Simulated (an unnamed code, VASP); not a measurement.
**Two plane-wave programs on GaSb**

```
CELL_PARAMETERS angstrom
-0.06034 3.06685 3.06685
3.06685 -0.06034 3.06685
3.06685 3.06685 -0.06034
ATOMIC_POSITIONS crystal
Ga 0.99867 0.99867 0.99867
Sb 0.25133 0.25133 0.25133
```

Change from the starting cell: epitaxial_111 strain +2.0%.

Alike in both runs: task single point; functional PBE; k mesh 8 × 8 × 8; occupations fermi-dirac, width 0.02 eV; no spin polarisation.

|  | VASP | unnamed code |
| --- | --- | --- |
| version | VASP 6.6.1 | unnamed code |
| potentials or method | VASP PAW PBE potentials, release 64 (Ga_d, Sb) | plane waves, PAW |
| plane-wave cutoff (eV) | 520 | 420 |
| valence electrons in the cell | 18 | 28 |

The unnamed code gave:

- pressure (GPa): 0.5
- traceless stress, the component that is largest in VASP (GPa): 0.72
- rms of the force components (eV/Å): 0.014

Q: Which values does VASP return?

A: Pressure (GPa): 0.6; traceless stress, the component that is largest in VASP (GPa): 0.72; rms of the force components (eV/Å): 0.015.

Atom by atom the forces differ by 0.000 eV/Å (rms over components). With one functional, cell and mesh, what is left measures potentials, basis and numerics. VASP's potentials hold 18 valence electrons a cell and the unnamed code's 28, so a difference there can come from the potentials and not from the codes.

Neither program's run includes spin-orbit coupling.

Time and hardware:

- unnamed code: 2.7 s of wall time on 2 threads of an AMD EPYC 7R13 (Zen 3), started by `dft run input.yaml --threads 2 --pin off --max-ram 29491MiB --backend cpu --events-out ev --progress --plain --runs-dir out`.

Each time is that of a single run on a host shared with other jobs, which can slow it. A time includes anything else that the run computed. The unnamed code was a development build.
